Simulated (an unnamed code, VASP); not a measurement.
## SiC: VASP beside the unnamed code

```
CELL_PARAMETERS angstrom
0.00000 6.13398 0.00000
-5.31218 -3.06699 0.00000
0.00000 0.00000 20.66000
ATOMIC_POSITIONS crystal
Si 0.16667 0.33333 0.63653
Si 0.16393 0.83192 0.63658
Si 0.66529 0.33328 0.63820
Si 0.66524 0.83462 0.63660
C 0.33198 0.16489 0.63851
C 0.33194 0.66663 0.63632
C 0.83370 0.16838 0.63853
C 0.83018 0.66660 0.63861
```

Alike in both runs: task single point; functional PBE; dispersion D3(BJ); k mesh 6 × 6 × 1; occupations gaussian, width 0.04 eV; no spin polarisation.

|  | VASP | unnamed code |
| --- | --- | --- |
| version | VASP 6.6.1 | unnamed code |
| potentials or method | VASP PAW PBE potentials, release 64 (Si, C) | scalar-relativistic, plane waves, PAW |
| plane-wave cutoff (eV) | 520 | 420 |
| valence electrons in the cell | 32 | 32 |

The unnamed code gave:

```
gap on the k mesh at the Fermi level (eV) : 2.59
least direct gap on the mesh (eV)         : 2.65
rms of the force components (eV/Å)        : 0.089
```

Problem. What did VASP give for the same quantities?

Solution. gap on the k mesh at the Fermi level (eV): 2.58; least direct gap on the mesh (eV): 2.64; rms of the force components (eV/Å): 0.089.

Atom by atom the forces differ by 0.001 eV/Å (rms over components). The unnamed code's warnings: xc potential rough in thin density.

How long it took:

- unnamed code: 15 s of wall time on 2 threads of an AMD EPYC 7R13 (Zen 3), started by `dft run input.yaml --threads 2 --pin off --max-ram 22528MiB --backend cpu --events-out ev --progress --plain --runs-dir out`.

Each time is that of a single run on a shared host, so it is rough. A run may also have computed things that aren't shown. The unnamed code was a development build.
